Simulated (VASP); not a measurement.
# Zn3BiO: single point with PBE

Zn3BiO:

```xyz
5
Lattice="4.4240 0.0000 0.0000 0.0000 4.4240 0.0000 0.0000 0.0000 4.4240" Properties=species:S:1:pos:R:3 pbc="T T T"
Zn    0.0000    2.2120    2.2120
Zn    2.2120    0.0000    2.2120
Zn    2.2120    2.2120    0.0000
Bi    0.0000    0.0000    0.0000
O     2.2120    2.2120    2.2120
```

The cell was generated, and may not be a known phase.

```yaml
Program: VASP 6.6.1
Task: single point
Functional: PBE
Potentials_or_basis: VASP PAW PBE potentials, release 64 (Zn, Bi_d, O)
Cutoff: 520 eV
k_mesh: 8 × 8 × 8
Occupations: gaussian, width 0.1 eV
Spin: no spin polarisation
Dipole_correction: no
Further_INCAR_settings: ALGO = Normal; EDIFF = 1e-06; NBANDS = 36
```

- Pressure: 0.2 GPa
- Band gap on the k mesh: zero (an odd number of electrons rules out a gap without spin polarisation)

Levels at points of the mesh, in eV from the Fermi level:
```
           k point  band 24  band 25  band 26  band 27  band 28  band 29  band 30  band 31  band 32  band 33
(0.00, 0.00, 0.00)    -5.55    -5.55    -2.31    -1.16    -1.16    -1.16    -0.59    -0.59     5.44     5.44
(0.50, 0.00, 0.00)    -5.07    -4.93    -4.93    -0.86    -0.86     0.21     1.01     2.20     3.37     3.37
(0.50, 0.50, 0.00)    -6.18    -4.57    -2.43    -1.95    -1.95     0.41     1.04     2.96     2.96     3.69
(0.50, 0.50, 0.50)    -5.06    -5.06    -4.05    -4.05    -4.05     0.94     0.94     0.94     2.88     8.47
```

Run time: 58 s on 1 thread of Intel Xeon 8481C (shared host), peak memory 0.26 GiB.

Caveat: spin-orbit coupling is left out, which moves the levels of the heavy elements.
